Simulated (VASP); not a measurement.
# MgO (Fm-3m) in VASP: a series of runs

The runs below take MgO through relaxation of cell and atoms, single point, with LDA.

Program: VASP 6.6.1. These are calculated values, not measurements. Logs are shortened: lines on timing, memory, paths and dates and some standing lists are left out, and cuts for length are marked.

**1. The cell of the first run**

Symmetry: Fm-3m, No. 225, cubic system. The conventional cell has a = 4.217 Å, b = 4.217 Å, c = 4.217 Å, α = 90.00°, β = 90.00°, γ = 90.00°. Mg (site symmetry m-3m) has 6 O at 2.11 Å within 2.8 Å. Within 2.8 Å of O (site symmetry m-3m) lie 6 Mg at 2.11 Å.

**2. Relaxation of cell and atoms, LDA, target pressure 4.3 GPa, at which the enthalpy is minimised**

INCAR

```
SYSTEM = MgO
ALGO     = Normal         ! electronic algorithm
EDIFF    = 1E-7           ! SCF threshold, eV
EDIFFG   = -0.002         ! ionic threshold
ENCUT    = 840            ! plane-wave cutoff, eV
GGA      = CA             ! functional
GGA_COMPAT= .False.      
IBRION   = 2              ! ionic algorithm
ISIF     = 3              ! what is computed and relaxed
ISMEAR   = 0              ! smearing method
LASPH    = .True.         ! aspherical terms in the spheres
LCHARG   = .False.        ! write CHGCAR
LREAL    = .False.        ! projectors in reciprocal space
LWAVE    = .False.        ! write WAVECAR
NELM     = 120            ! most SCF steps
NELMIN   = 4            
NSW      = 100            ! ionic steps
PREC     = Accurate       ! precision mode
PSTRESS  = 43.0         
SIGMA    = 0.02           ! smearing width, eV
```

KPOINTS

```
k-points
0
Gamma
  10 10 10
  0 0 0
```

POSCAR

```
MgO
1.0
    0.0000000000      2.1085000000      2.1085000000
    2.1085000000      0.0000000000      2.1085000000
    2.1085000000      2.1085000000      0.0000000000
Mg O
1 1
Direct
    0.0000000000      0.0000000000      0.0000000000
    0.5000000000      0.5000000000      0.5000000000
```

Potentials or basis: VASP PAW LDA potentials, release 64 (Mg_sv, O).

The run is started by

```
> cat potpaw_LDA.64/Mg_sv/POTCAR potpaw_LDA.64/O/POTCAR > POTCAR
> mpirun -np 1 vasp_std > vasp.out
```

OUTCAR:

```text
SYSTEM = MgO
   EDIFF = 1E-7
   EDIFFG = -0.002
   ENCUT = 840
   GGA = CA
   IBRION = 2
   ISIF = 3
   ISMEAR = 0
   LASPH = .True.
   LREAL = .False.
   NELM = 120
   NELMIN = 4
   NSW = 100
   PREC = Accurate
   PSTRESS = 43.0

 ion  position               nearest neighbor table
   1  0.000  0.000  0.000-   2 2.11   2 2.11   2 2.11   2 2.11   2 2.11   2 2.11
   2  0.500  0.500  0.500-   1 2.11   1 2.11   1 2.11   1 2.11   1 2.11   1 2.11

  LATTYP: Found a face centered cubic cell.
 ALAT       =     4.2170000000

  Lattice vectors:

 A1 = (   0.0000000000,   2.1085000000,   2.1085000000)
 A2 = (   2.1085000000,   0.0000000000,   2.1085000000)
 A3 = (   2.1085000000,   2.1085000000,   0.0000000000)

Analysis of symmetry for initial positions (statically):
=====================================================================
 Subroutine PRICEL returns:
 Original cell was already a primitive cell.

 Routine SETGRP: Setting up the symmetry group for a
 face centered cubic supercell.

 Subroutine GETGRP returns: Found 48 space group operations
 (whereof 48 operations were pure point group operations)
 out of a pool of 48 trial point group operations.

The static configuration has the point symmetry O_h .

Analysis of symmetry for dynamics (positions and initial velocities):
=====================================================================
 Subroutine PRICEL returns:
 Original cell was already a primitive cell.

 Routine SETGRP: Setting up the symmetry group for a
 face centered cubic supercell.

 Subroutine GETGRP returns: Found 48 space group operations
 (whereof 48 operations were pure point group operations)
 out of a pool of 48 trial point group operations.

The dynamic configuration has the point symmetry O_h .

 Subroutine INISYM returns: Found 48 space group operations
 (whereof 48 operations are pure point group operations),
 and found     1 'primitive' translations

----------------------------------------------------------------------------------------

                                     Primitive cell

  volume of cell :      18.7478

  direct lattice vectors                    reciprocal lattice vectors
     0.000000000  2.108500000  2.108500000    -0.237135404  0.237135404  0.237135404
     2.108500000  0.000000000  2.108500000     0.237135404 -0.237135404  0.237135404
     2.108500000  2.108500000  0.000000000     0.237135404  0.237135404 -0.237135404

  length of vectors
     2.981869296  2.981869296  2.981869296     0.410730569  0.410730569  0.410730569

  position of ions in fractional coordinates (direct lattice)
     0.000000000  0.000000000  0.000000000
     0.500000000  0.500000000  0.500000000

  ion indices of the primitive-cell ions
   primitive index   ion index
                 1           1
                 2           2

----------------------------------------------------------------------------------------

 KPOINTS: k-points

Automatic generation of k-mesh.
 Grid dimensions read from file:
 generate k-points for:   10   10   10

 Generating k-lattice:

  Cartesian coordinates                     Fractional coordinates (reciprocal lattice)
    -0.023713540  0.023713540  0.023713540     0.100000000  0.000000000  0.000000000
     0.023713540 -0.023713540  0.023713540     0.000000000  0.100000000  0.000000000
     0.023713540  0.023713540 -0.023713540     0.000000000  0.000000000  0.100000000

  Length of vectors
     0.041073057  0.041073057  0.041073057

  Shift w.r.t. Gamma in fractional coordinates (k-lattice)
     0.000000000  0.000000000  0.000000000

 Subroutine IBZKPT returns following result:
 ===========================================

 Found     47 irreducible k-points:

 Following reciprocal coordinates:
            Coordinates               Weight
  0.000000  0.000000  0.000000      1.000000
  0.100000  0.000000  0.000000      8.000000
  0.200000  0.000000  0.000000      8.000000
  0.300000  0.000000  0.000000      8.000000
  0.400000  0.000000  0.000000      8.000000
  0.500000  0.000000  0.000000      4.000000
[... 16 lines left out ...]
  0.300000  0.300000  0.000000      6.000000
  0.400000  0.300000  0.000000     24.000000
 [... further k-points ...]
   k-points           NKPTS =     47   k-points in BZ     NKDIM =     47   number of bands    NBANDS=     12
   number of dos      NEDOS =    301   number of ions     NIONS =      2
   total plane-waves  NPLWV =  21952
   dimension x,y,z NGX =    28 NGY =   28 NGZ =   28
   dimension x,y,z NGXF=    56 NGYF=   56 NGZF=   56
   ions per type =               1   1
   NGX,Y,Z   is equivalent  to a cutoff of  15.61, 15.61, 15.61 a.u.
   NGXF,Y,Z  is equivalent  to a cutoff of  31.22, 31.22, 31.22 a.u.
 SYSTEM =  MgO
   PREC   = accura    normal or accurate (medium, high low for compatibility)
   ISTART =      0    job   : 0-new  1-cont  2-samecut
   ICHARG =      2    charge: 1-file 2-atom 10-const
   ISPIN  =      1    spin polarized calculation?
   LNONCOLLINEAR =      F non collinear calculations
   LSORBIT =      F    spin-orbit coupling
   LASPH  =      T    aspherical Exc in radial PAW
   ENCUT  =  840.0 eV  61.74 Ry    7.86 a.u.   7.05  7.05  7.05*2*pi/ulx,y,z
   NELM   =    120;   NELMIN=  4; NELMDL= -5     # of ELM steps
   EDIFF  = 0.1E-06   stopping-criterion for ELM
   LREAL  =      F    real-space projection
   EDIFFG = -.2E-02   stopping-criterion for IOM
   NSW    =    100    number of steps for IOM
   IBRION =      2    ionic relax: 0-MD 1-quasi-New 2-CG
   NFREE  =      1    steps in history (QN), initial steepest desc. (CG)
   ISIF   =      3    stress and relaxation
   ISYM   =      2    0-nonsym 1-usesym 2-fastsym
   POTIM  = 0.5000    time-step for ionic-motion
   TEBEG  =    0.0;   TEEND  =   0.0 temperature during run
   PSTRESS=   43.0 pullay stress
   NELECT =      16.0000    total number of electrons
   NUPDOWN=      -1.0000    fix difference up-down
   EMIN   =  10.00;   EMAX   =-10.00  energy-range for DOS
   EFERMI =   0.00;   METHOD = LEGACY
   ISMEAR =     0;   SIGMA  =   0.02  broadening in eV -4-tet -1-fermi 0-gaus
   EFERMI_NEDOS =   21; number of points for ismear=-14 and -15
   IALGO  =     38    algorithm
   IMIX   =      4    mixing-type and parameters
     AMIX     =   0.40;   BMIX     =  1.00
     AMIX_MAG =   1.60;   BMIX_MAG =  1.00
  volume/ion in A,a.u.               =       9.37        63.26
  Fermi-wavevector in a.u.,A,eV,Ry     =   1.552856  2.934473 32.808574  2.411362
  Thomas-Fermi vector in A             =   2.657171
   LORBIT       =      0    0 simple, 1 ext, 2 COOP (PROOUT), +10 PAW based schemes
   GGA     = CA    functional components
   LHFCALC =     F    Hartree Fock is set to
   AEXX    =    0.0000 exact exchange contribution
   IVDW    =     0    specifies the selected vdW correction
   LEPSILON=     F    determine dielectric tensor
   LRPA    =     F    only Hartree local field effects (RPA)
 conjugate gradient relaxation of ions
 non-spin polarized calculation
 Gauss-broadening in eV      SIGMA  =   0.02
  energy-cutoff  :      840.00
  volume of cell :       18.75
 maximum number of plane-waves:      1056
   NGX = 15   NGY = 15   NGZ = 15

--------------------------------------- Ionic step        1  -------------------------------------------

 number of electron      15.9999995 magnetization

 Free energy of the ion-electron system (eV)
  ---------------------------------------------------
  ext. energy  EPLUGINS =         0.00000000
  ---------------------------------------------------
  free energy    TOTEN  =       -13.22247550 eV

  energy without entropy =      -13.22247550  energy(sigma->0) =      -13.22247550

------------------------ aborting loop because EDIFF is reached ----------------------------------------

  FORCE on cell =-STRESS in cart. coord.  units (eV):
  Direction    XX          YY          ZZ          XY          YZ          ZX
  --------------------------------------------------------------------------------------
  -------------------------------------------------------------------------------------
  Total       -0.7104722     -0.7104722     -0.7104722      0.0000000      0.0000000     -0.0000000
  in kB      -60.7165218    -60.7165218    -60.7165218      0.0000000      0.0000000     -0.0000000
  external PRESSURE =    -103.7165218 kB  Pullay stress =      43.0000000 kB
[... 61 lines left out ...]
  enthalpy is  TOTEN    =       -12.7474258003 eV   P V=        0.4602544648

--------------------------------------- Ionic step        3  -------------------------------------------

 number of electron      16.0000002 magnetization

 Free energy of the ion-electron system (eV)
  ---------------------------------------------------
  ext. energy  EPLUGINS =         0.00000000
  ---------------------------------------------------
  free energy    TOTEN  =       -13.23020347 eV

  energy without entropy =      -13.23020347  energy(sigma->0) =      -13.23020347

 E-fermi :   3.1950     XC(G=0): -12.2293

 val. band max:        3.0028498606   @ k =   0.0000   0.0000   0.0000
 cond. band min:       8.2414354439   @ k =   0.0000   0.0000   0.0000
 fundamental gap:      5.2385855833
 Fermi energy:         3.1949693125

 k-point     1 :       0.0000    0.0000    0.0000
  band No.  band energies     occupation
      1     -68.1530      2.00000
      2     -35.6056      2.00000
      3     -35.6056      2.00000
      4     -35.6056      2.00000
      5     -14.2859      2.00000
      6       3.0028      2.00000
      7       3.0028      2.00000
      8       3.0028      2.00000
      9       8.2414      0.00000
     10      18.8404      0.00000
     11      18.8404      0.00000
     12      18.8404      0.00000
[... 331 lines left out ...]
 k-point    24 :       0.4000    0.3000    0.0000
  band No.  band energies     occupation
      1     -68.1395      2.00000
      2     -35.6860      2.00000
      3     -35.6375      2.00000
      4     -35.6342      2.00000
      5     -12.8456      2.00000
      6      -0.7975      2.00000
      7       1.5958      2.00000
      8       1.8344      2.00000
      9      12.8318      0.00000
     10      13.2807      0.00000
     11      16.9476      0.00000
     12      21.6179      0.00000

 [... further k-points ...]

------------------------ aborting loop because EDIFF is reached ----------------------------------------

  FORCE on cell =-STRESS in cart. coord.  units (eV):
  Direction    XX          YY          ZZ          XY          YZ          ZX
  --------------------------------------------------------------------------------------
  -------------------------------------------------------------------------------------
  Total        0.4735956      0.4735956      0.4735956      0.0000000      0.0000000      0.0000000
  in kB       42.9835213     42.9835213     42.9835213      0.0000000      0.0000000      0.0000000
  external PRESSURE =      -0.0164787 kB  Pullay stress =      43.0000000 kB
[... 17 lines left out ...]
  FREE ENERGIE OF THE ION-ELECTRON SYSTEM (eV)
  ---------------------------------------------------
  free  energy   TOTEN  =       -13.2302034687 eV

  energy  without entropy=      -13.2302034687  energy(sigma->0) =      -13.23020347

  enthalpy is  TOTEN    =       -12.7564262796 eV   P V=        0.4737771891

 reached required accuracy - stopping structural energy minimisation
```

Wall time 76 s (1 thread of Intel Xeon Platinum 8375C at 2.90GHz (Ice Lake), shared host); peak memory 0.15 GiB.

What came out:

```yaml
Free_energy: -13.2302 eV
Relaxed_volume: 8.83 Å³/atom
Relaxed_cell: a = 2.923 Å, b = 2.923 Å, c = 2.923 Å, α = 60.00°, β = 60.00°, γ = 60.00°
Space_group_after_relaxing_to_0.1_Å: Fm-3m (No. 225)
Energy_change_on_relaxing_the_run_minimises_the_enthalpy: -3.9 meV/atom
Ionic_steps: 3
Pressure_after_relaxing: 4.3 GPa
Band_gap_on_the_k_mesh: 5.24 eV
```

The path:
| step | energy change (eV) | largest force (eV/Å) | pressure (GPa) | volume (Å³) |
| --- | --- | --- | --- | --- |
| 1 | 0.0000 | 0.0000 | -6.07 | 18.75 |
| 2 | 0.0148 | 0.0000 | 10.18 | 17.15 |
| 3 | -0.0077 | 0.0000 | 4.30 | 17.65 |

Final structure:
```
CELL_PARAMETERS angstrom
0.00000 2.06663 2.06663
2.06663 0.00000 2.06663
2.06663 2.06663 0.00000
ATOMIC_POSITIONS crystal
Mg 0.00000 0.00000 0.00000
O 0.50000 0.50000 0.50000
```

Levels at points of the mesh, in eV from the valence-band top:
```tsv
k point	band 6	band 7	band 8	band 9	band 10	band 11
(0.00, 0.00, 0.00)	0.00	0.00	0.00	5.24	15.84	15.84
(0.50, 0.00, 0.00)	-4.95	-0.74	-0.74	8.10	13.05	16.59
(0.50, 0.50, 0.00)	-4.36	-1.44	-1.44	8.95	10.35	13.50
```

Caveat: the cell is relaxed towards a set pressure, so the run minimises the enthalpy, not the energy.

**3. Single point, LDA**

This run uses another cell than the first one, of 8.78 Å³/atom.

INCAR

```
SYSTEM = MgO
PREC = Accurate
ENCUT = 840
EDIFF = 1E-6
ISMEAR = 0
SIGMA = 0.02
LREAL = .False.
LASPH = .True.
NELM = 120
ALGO = Normal
ISIF = 2
LWAVE = .False.
LCHARG = .False.
NBANDS = 15
GGA_COMPAT = .False.
```

KPOINTS

```
regular mesh
0
Gamma
  10 10 10
  0 0 0
```

POSCAR

```
MgO
1.0
    0.0000000000      2.0631940875      2.0631940875
    2.0631940875      0.0000000000      2.0631940875
    2.0631940875      2.0631940875      0.0000000000
Mg O
1 1
Direct
    0.0000000000      0.0000000000      0.0000000000
    0.5000000000      0.5000000000      0.5000000000
```

Potentials or basis: VASP PAW LDA potentials, release 64 (Mg_sv, O).

The run is started by

```
> cat potpaw_LDA.64/Mg_sv/POTCAR potpaw_LDA.64/O/POTCAR > POTCAR
> mpirun -np 1 vasp_std > vasp.out
```

Run time: 16 s. Hardware: 1 thread of AMD EPYC 7R13 (Zen 3), shared host; peak memory 0.12 GiB.

It converged, with:

```
Free energy            : -13.2245 eV
Pressure               : 5.0 GPa
Band gap on the k mesh : 5.29 eV
```

Levels at points of the mesh, in eV from the valence-band top:
```tsv
k point	band 6	band 7	band 8	band 9	band 10	band 11
(0.00, 0.00, 0.00)	0.00	0.00	0.00	5.29	15.86	15.86
(0.50, 0.00, 0.00)	-4.97	-0.74	-0.74	8.13	13.11	16.64
(0.50, 0.50, 0.00)	-4.38	-1.45	-1.45	8.95	10.41	13.55
```

Caveat: the cell stands under pressure. A hybrid or GW would open this gap; LDA tends to underestimate it.
